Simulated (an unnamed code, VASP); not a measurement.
# One calculation of H3C3Cl, two programs

The input INCAR:

```
PREC = Accurate ; ENCUT = 520
EDIFF = 1E-6 ; ISMEAR = 0
SIGMA = 0.005 ; LREAL = False
LASPH = True ; NELM = 120
ALGO = Normal ; ISIF = 2
LWAVE = False ; LCHARG = True
GGA = CA ; LELF = True
LVHAR = True ; NBANDS = 20
GGA_COMPAT = False ; NELMDL = -8
```

File KPOINTS:

```
Automatic mesh
0
Gamma
  1 1 1
```

Contents of POSCAR:

```
H3C3Cl
1.0
   14.5438257926      0.0000000000      0.0000000000
    0.0000000000     15.0438257926      0.0000000000
    0.0000000000      0.0000000000     15.5438257926
C Cl H
3 1 3
Direct
    0.5769930000      0.4193497000      0.5318577000
    0.5221038800      0.4754831500      0.5103443300
    0.4556182900      0.5416919100      0.4849516800
    0.5096804200      0.6451010300      0.4522279800
    0.6256937600      0.3697739500      0.5508218500
    0.4092328100      0.5585531800      0.5381055500
    0.4146495400      0.5193389400      0.4298346500
```

Input for the unnamed code:

```yaml
crystal:
  lattice:
    - [14.5438257926, 0.0, 0.0]
    - [0.0, 15.0438257926, 0.0]
    - [0.0, 0.0, 15.5438257926]
  atoms:
    - { symbol: C, position: [0.576993, 0.4193497, 0.5318577] }
    - { symbol: C, position: [0.52210388, 0.47548315, 0.51034433] }
    - { symbol: C, position: [0.45561829, 0.54169191, 0.48495168] }
    - { symbol: Cl, position: [0.50968042, 0.64510103, 0.45222798] }
    - { symbol: H, position: [0.62569376, 0.36977395, 0.55082185] }
    - { symbol: H, position: [0.40923281, 0.55855318, 0.53810555] }
    - { symbol: H, position: [0.41464954, 0.51933894, 0.42983465] }
hamiltonian:
  xc: lda
kpoints:
  mp_grid: { grid: [1, 1, 1] }
scf:
  occupations: { method: gaussian, width: 0.005 }
  max_iter: 140
  lower_state_search: "off"
output:
  forces: true
```

Alike in both runs: task single point; functional LDA; k mesh 1 × 1 × 1; occupations gaussian, width 0.005 eV; no spin polarisation.

```csv
,VASP,unnamed code
version,VASP 6.6.1,unnamed code
potentials or method,"VASP PAW LDA potentials, release 64 (C, Cl, H)","scalar-relativistic, plane waves, PAW"
plane-wave cutoff (eV),520,420
valence electrons in the cell,22,22
```

The unnamed code gave:

- rms of the force components (eV/Å): 0.240

Task: Which values does VASP return?

Result: rms of the force components (eV/Å): 0.245.

LDA's correlation is that of Perdew and Zunger in VASP and of Perdew and Wang (1992) in the unnamed code. Atom by atom the forces differ by 0.031 eV/Å (rms over components).

How long it took:

- unnamed code: 3.1 s of wall time on 1 NVIDIA H100 GPU, with 2 threads of an AMD EPYC 7R13 (Zen 3).

Each run was timed once on a host shared with other jobs, which can slow it. A run may also have computed things that aren't shown. The unnamed code was a development build. These times show the scale of the cost.
